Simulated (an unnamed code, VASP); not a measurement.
## TiSi2: VASP beside the unnamed code

Contents of POSCAR:

```
TiSi2
1.0
    4.3746400000      0.0000000000      0.0000000000
   -2.1873200000      3.7885500000      0.0000000000
    0.0000000000      0.0000000000      2.5610100000
Ti Si
1 2
Direct
    0.0000000000      0.0000000000      0.0000000000
    0.3333300000      0.6666700000      0.5000000000
    0.6666700000      0.3333300000      0.5000000000
```

INCAR.step1

```
PREC = Accurate
ENCUT = 520
EDIFF = 1E-5
ISMEAR = -1
SIGMA = 0.05
LREAL = False
LASPH = True
NELM = 60
ALGO = Normal
ISIF = 2
LWAVE = True
LCHARG = False
NBANDS = 17
GGA = PE
```

INCAR.step2

```
PREC = Accurate
ENCUT = 520
EDIFF = 1E-7
ISMEAR = -1
SIGMA = 0.05
LREAL = False
LASPH = True
NELM = 60
ALGO = Normal
ISIF = 2
LWAVE = False
LCHARG = False
METAGGA = R2SCAN
LHFCALC = True
AEXX = 0.25
LMIXTAU = True
PRECFOCK = Normal
NBANDS = 17
ISTART = 1
```

File KPOINTS:

```
regular mesh
0
Gamma
  4 4 6
```

Contents of input.yaml:

```yaml
crystal:
  lattice:
    - [4.37464, 0.0, 0.0]
    - [-2.18732, 3.78855, 0.0]
    - [0.0, 0.0, 2.56101]
  atoms:
    - { symbol: Ti, position: [0.0, 0.0, 0.0] }
    - { symbol: Si, position: [0.33333, 0.66667, 0.5] }
    - { symbol: Si, position: [0.66667, 0.33333, 0.5] }
hamiltonian:
  xc: r2scan0
  pseudopotentials: { kind: paw }
kpoints:
  mp_grid: { grid: [4, 4, 6] }
scf:
  occupations: { method: fermi_dirac, width: 0.05 }
  n_extra_bands: 7
output:
  forces: true
  stress: true
  eigenvalues: true
  dos: { projected: true, de: 0.05 }
```

Alike in both runs: functional r2SCAN0; k mesh 4 × 4 × 6; occupations fermi-dirac, width 0.05 eV; no spin polarisation.

```csv
,VASP,unnamed code
version,VASP 6.6.1,unnamed code
potentials or method,"VASP PAW PBE potentials, release 64 (Ti_sv, Si)",unnamed-code PAW
plane-wave cutoff (eV),520,500
valence electrons in the cell,20,20
task,single point,projected density of states
```

|  | VASP | unnamed code | unnamed code less VASP |
| --- | --- | --- | --- |
| gap on the k mesh at the Fermi level (eV) | none | none | - |
| pressure (GPa) | -3.5 | -4.1 | -0.60 |
| traceless stress, the component that is largest in VASP (GPa) | -11.48 | -11.60 | -0.125 |
| rms of the force components (eV/Å) | 0.017 | 0.000 | -0.0171 |

VASP's potentials were made for PBE, not for r2SCAN0. Atom by atom the forces differ by 0.017 eV/Å (rms over components). A gap of «none» marks a metal or a gap that the smearing closes.

The k mesh is coarse, so the values compare programs but aren't converged.

Run times:

|  | VASP | unnamed code |
| --- | --- | --- |
| wall time | not given | 24 s |
| run on | 1 core | 2 threads |
| processor | Intel Xeon 8259CL | Arm Neoverse V1 |
| launch command | `mpirun -np 1 vasp_std > vasp.out` | `dft run input.yaml --threads 2 --pin off --max-ram 5632MiB --backend cpu --events-out ev --progress --plain --runs-dir out` |

Each run was timed once on a shared host, so it is rough. A run may also have computed things that aren't shown. The unnamed code was a development build. These times show the scale of the cost.
